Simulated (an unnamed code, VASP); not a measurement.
## One calculation of Pt, two programs

```xyz
2
Lattice="2.6920 0.0000 0.0000 -1.3460 2.3313 0.0000 0.0000 0.0000 4.6939" Properties=species:S:1:pos:R:3 pbc="T T T"
Pt    1.3460    0.7771    3.5204
Pt    0.0000    1.5542    1.1735
```

Change from the starting cell: strain -0.015 along x and y, -0.015 along z, atoms carried along.

Alike in both runs: task single point; functional r2SCAN; k mesh 24 × 24 × 12; occupations gaussian, width 0.15 eV; no spin polarisation.

|  | VASP | unnamed code |
| --- | --- | --- |
| version | VASP 6.6.1 | unnamed code |
| potentials or method | VASP PAW PBE potentials, release 64 (Pt_sv_GW) | scalar-relativistic, plane waves, PAW |
| plane-wave cutoff (eV) | 630 | 500 |
| valence electrons in the cell | 36 | 36 |

|  | VASP | unnamed code | unnamed code less VASP |
| --- | --- | --- | --- |
| gap on the k mesh at the Fermi level (eV) | none | none | - |
| pressure (GPa) | 13.0 | 13.8 | +0.77 |
| traceless stress, the component that is largest in VASP (GPa) | -1.95 | -1.97 | -0.021 |

VASP's potentials were made for PBE, not for r2SCAN. A gap of «none» marks a metal or a gap that the smearing closes.

Spin-orbit coupling is off throughout.

Time and hardware:

- unnamed code: 6.4 s of wall time on 2 threads of an Intel Xeon 6975P-C (Granite Rapids), started by `dft run input.yaml --threads 2 --pin off --max-ram 5120MiB --backend cpu --events-out ev --progress --plain --runs-dir out`.

Each time is that of a single run on a shared host, so it is rough. A run may also have computed things that aren't shown. The unnamed code was a development build. These times show the scale of the cost.
